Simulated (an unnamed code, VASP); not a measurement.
## Two plane-wave programs on Si2W

INCAR

```
PREC = Accurate
ENCUT = 520
EDIFF = 1E-6
ISMEAR = 0
SIGMA = 0.03
LREAL = F
LASPH = T
NELM = 60
ALGO = Normal
ISIF = 2
LWAVE = F
LCHARG = F
NBANDS = 43
```

KPOINTS

```
Automatic mesh
0
Gamma
  9 9 6
```

POSCAR

```
Si2W
1.0
    4.5515367784      0.0000000000      0.0000000000
   -2.2757683892      3.9417464763      0.0000000000
    0.0000000000      0.0000000000      6.5670079528
Si W
6 3
Direct
    0.8149755729      0.6299511459      0.5000000000
    0.1850244271      0.8149755729      0.8333333333
    0.6299511459      0.8149755729      0.1666666667
    0.1850244271      0.3700488541      0.5000000000
    0.8149755729      0.1850244271      0.8333333333
    0.3700488541      0.1850244271      0.1666666667
    0.0000000000      0.5000000000      0.1666666667
    0.5000000000      0.5000000000      0.8333333333
    0.5000000000      0.0000000000      0.5000000000
```

Input for the unnamed code:

```yaml
crystal:
  lattice:
    - [4.5515367784, 0.0, 0.0]
    - [-2.2757683892, 3.9417464763, 0.0]
    - [0.0, 0.0, 6.5670079528]
  atoms:
    - { symbol: Si, position: [0.8149755729, 0.6299511459, 0.5] }
    - { symbol: Si, position: [0.1850244271, 0.8149755729, 0.8333333333] }
    - { symbol: Si, position: [0.6299511459, 0.8149755729, 0.1666666667] }
    - { symbol: Si, position: [0.1850244271, 0.3700488541, 0.5] }
    - { symbol: Si, position: [0.8149755729, 0.1850244271, 0.8333333333] }
    - { symbol: Si, position: [0.3700488541, 0.1850244271, 0.1666666667] }
    - { symbol: W, position: [0.0, 0.5, 0.1666666667] }
    - { symbol: W, position: [0.5, 0.5, 0.8333333333] }
    - { symbol: W, position: [0.5, 0.0, 0.5] }
basis:
  ecutwfc: 420
kpoints:
  mp_grid: { grid: [9, 9, 6] }
hamiltonian:
  xc: lda
  pseudopotentials: { kind: paw, paw: { folder: soft_1 } }
scf:
  occupations: { method: gaussian, width: 0.03 }
output:
  forces: true
  stress: true
  eigenvalues: true
```

Alike in both runs: task single point; functional LDA; k mesh 9 × 9 × 6; occupations gaussian, width 0.03 eV; no spin polarisation.

|  | VASP | unnamed code |
| --- | --- | --- |
| version | VASP 6.6.1 | unnamed code |
| potentials or method | VASP PAW LDA potentials, release 64 (Si, W_sv) | scalar-relativistic, plane waves, PAW |
| plane-wave cutoff (eV) | 520 | 420 |
| valence electrons in the cell | 66 | 66 |

```csv
,VASP,unnamed code,unnamed code less VASP
gap on the k mesh at the Fermi level (eV),0.45,0.46,+0.006
least direct gap on the mesh (eV),0.77,0.77,+0.001
pressure (GPa),5.8,5.1,-0.73
"traceless stress, the component that is largest in VASP (GPa)",-0.63,-0.69,-0.059
rms of the force components (eV/Å),1.233,1.226,-0.0067
```

The unnamed code warns that its potentials were made for another functional, while VASP's fit it. LDA's correlation is that of Perdew and Zunger in VASP and of Perdew and Wang (1992) in the unnamed code. Atom by atom the forces differ by 0.007 eV/Å (rms over components).

Spin-orbit coupling is off throughout.

Cost of the runs:

- unnamed code: 11 s of wall time on 4 threads of an Arm Neoverse N1, started by `dft run input.yaml --threads 4 --pin off --max-ram 8192MiB --backend cpu --events-out ev --progress --plain --runs-dir out`.

Each run was timed once on a shared host, so it is rough. A time includes anything else that the run computed. The unnamed code was a development build. These times show the scale of the cost.
